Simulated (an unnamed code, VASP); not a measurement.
# InSb in VASP and in the unnamed code

The input POSCAR:

```
InSb
1.0
    0.0000000000      3.3123081477      3.2433612246
    3.3123081477      0.0000000000      3.2433612246
    3.3123081477      3.3123081477      0.0000000000
In Sb
1 1
Direct
    0.0000000000      0.0000000000      0.0000000000
    0.2500000000      0.2500000000      0.2500000000
```

INCAR.step1

```
SYSTEM = InSb
PREC = Accurate ; ENCUT = 520
ISMEAR = -1 ; SIGMA = 0.02
LREAL = .FALSE. ; LASPH = .TRUE.
NELM = 150 ; LNONCOLLINEAR = .TRUE.
MAGMOM = 0 0 0 0 0 0 ; LSORBIT = .TRUE.
GGA_COMPAT = .FALSE. ; NBANDS = 30
GGA = PE ; ALGO = Normal
EDIFF = 1E-4 ; LWAVE = .TRUE.
LCHARG = .FALSE.
```

Contents of INCAR.step2:

```
SYSTEM = InSb
PREC = Accurate ; ENCUT = 520
EDIFF = 1E-7 ; ISMEAR = -1
SIGMA = 0.02 ; LREAL = .FALSE.
LASPH = .TRUE. ; NELM = 150
ALGO = Normal ; ISIF = 2
LWAVE = .FALSE. ; LCHARG = .FALSE.
LNONCOLLINEAR = .TRUE. ; MAGMOM = 0 0 0 0 0 0
LORBIT = 11 ; LSORBIT = .TRUE.
GGA_COMPAT = .FALSE. ; LORBMOM = .TRUE.
METAGGA = R2SCAN ; LMIXTAU = .TRUE.
NBANDS = 30 ; ISTART = 1
```

KPOINTS

```
Automatic mesh
0
G
  6 6 6
  0 0 0
```

Input for the unnamed code:

```yaml
crystal:
  lattice:
    - [0.0, 3.3123081477, 3.2433612246]
    - [3.3123081477, 0.0, 3.2433612246]
    - [3.3123081477, 3.3123081477, 0.0]
  atoms:
    - { symbol: In, position: [0.0, 0.0, 0.0] }
    - { symbol: Sb, position: [0.25, 0.25, 0.25] }
kpoints:
  mp_grid: { grid: [6, 6, 6] }
  band_path:
    path:
      - [0.0, 0.0, 0.0]
      - [-0.5, -0.5, 0.0]
      - [-0.375, -0.375, 0.25]
      - [-0.375, 0.0, 0.375]
      - [0.0, 0.0, 0.5]
      - [-0.5, -0.25, 0.25]
      - [-0.014974, 0.0, -0.014974]
    npoints: 1
hamiltonian:
  xc: r2scan
scf:
  occupations: { method: fermi_dirac, width: 0.02 }
  n_extra_bands: 8
magnetization:
  noncollinear: true
  spin_orbit: true
output:
  forces: true
  stress: true
  eigenvalues: true
```

Change from the starting cell: epitaxial_xy strain +1.0%.

Alike in both runs: task single point; functional r2SCAN; k mesh 6 × 6 × 6; occupations fermi-dirac, width 0.02 eV; non-collinear spin, spin-orbit coupling.

|  | VASP | unnamed code |
| --- | --- | --- |
| version | VASP 6.6.1 | unnamed code |
| potentials or method | VASP PAW PBE potentials, release 64 (In_d, Sb) | plane waves, PAW |
| plane-wave cutoff (eV) | 520 | 500 |
| valence electrons in the cell | 18 | 28 |

VASP gave:

| Quantity | Value |
| --- | --- |
| pressure (GPa) | -0.3 |
| traceless stress, the component that is largest in VASP (GPa) | 0.38 |

Problem. Which values does the unnamed code return?

Solution. Pressure (GPa): -0.4; traceless stress, the component that is largest in VASP (GPa): 0.38.

VASP's potentials were made for PBE, not for r2SCAN. VASP's potentials hold 18 valence electrons a cell and the unnamed code's 28, so a difference there can come from the potentials and not from the codes.

How long it took:

- unnamed code: 3.6 s of wall time on 1 NVIDIA H100 GPU, with 2 threads of an AMD EPYC 7R13 (Zen 3).

Each time is that of a single run on a host shared with other jobs, which can slow it. A run may also have computed things that aren't shown. The unnamed code was a development build.
